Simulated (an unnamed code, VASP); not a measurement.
TaPAu3: VASP beside the unnamed code

```
CELL_PARAMETERS angstrom
4.22992 0.00000 0.00000
0.00000 4.22992 0.00000
0.00000 0.00000 4.28293
ATOMIC_POSITIONS crystal
Ta 0.50000 0.50000 0.51500
P 0.00000 0.00000 0.00000
Au 0.50000 0.50000 0.97500
Au 0.00000 0.50000 0.48500
Au 0.50000 0.00000 0.48500
```

Alike in both runs: task relaxation of cell and atoms; functional PBE; k mesh 4 × 4 × 4; occupations gaussian, width 0.1 eV; no spin polarisation.

```csv
,VASP,unnamed code
version,VASP 6.6.1,unnamed code
potentials or method,"VASP PAW PBE potentials, release 64 (Ta_pv, P, Au)","scalar-relativistic, plane waves, PAW"
plane-wave cutoff (eV),600,420
valence electrons in the cell,49,75
```

The unnamed code gave:

| Quantity | Value |
| --- | --- |
| gap on the k mesh at the Fermi level, each at its own relaxed structure (eV) | none |
| relaxed volume (Å³/atom) | 25.66 |
| relaxed length of the cell vector where the two differ most in proportion (Å) | 4.908 |

Task: Which values does VASP return?

Result: gap on the k mesh at the Fermi level, each at its own relaxed structure (eV): none; relaxed volume (Å³/atom): 22.09; relaxed length of the cell vector where the two differ most in proportion (Å): 4.189.

A gap of «none» marks a metal or a gap that the smearing closes. One of these differences is far larger than is usual between the two programs; its cause wasn't traced. VASP's potentials hold 49 valence electrons a cell and the unnamed code's 75, so a difference there can come from the potentials and not from the codes.

The k mesh is coarse, so the values compare programs but aren't converged. Neither program's run includes spin-orbit coupling. Noted on VASP's run: the volume moved by over 15 %.

Cost of the runs:

|  | VASP | unnamed code |
| --- | --- | --- |
| wall time | not given | 195 s |
| run on | 1 core | 1 thread |
| processor | Intel Xeon Platinum 8488C (Sapphire Rapids) | Arm Neoverse V1 |
| launch command | `mpirun -np 1 vasp_std > vasp.out` | `dft run input.yaml --threads 1 --pin off --max-ram 2560MiB --backend cpu --events-out ev --progress --plain --runs-dir out` |

Each time is that of a single run on a host shared with other jobs, which can slow it. The unnamed code's time covers its whole relaxation, of 22 steps. The unnamed code was a development build. These times show the scale of the cost.
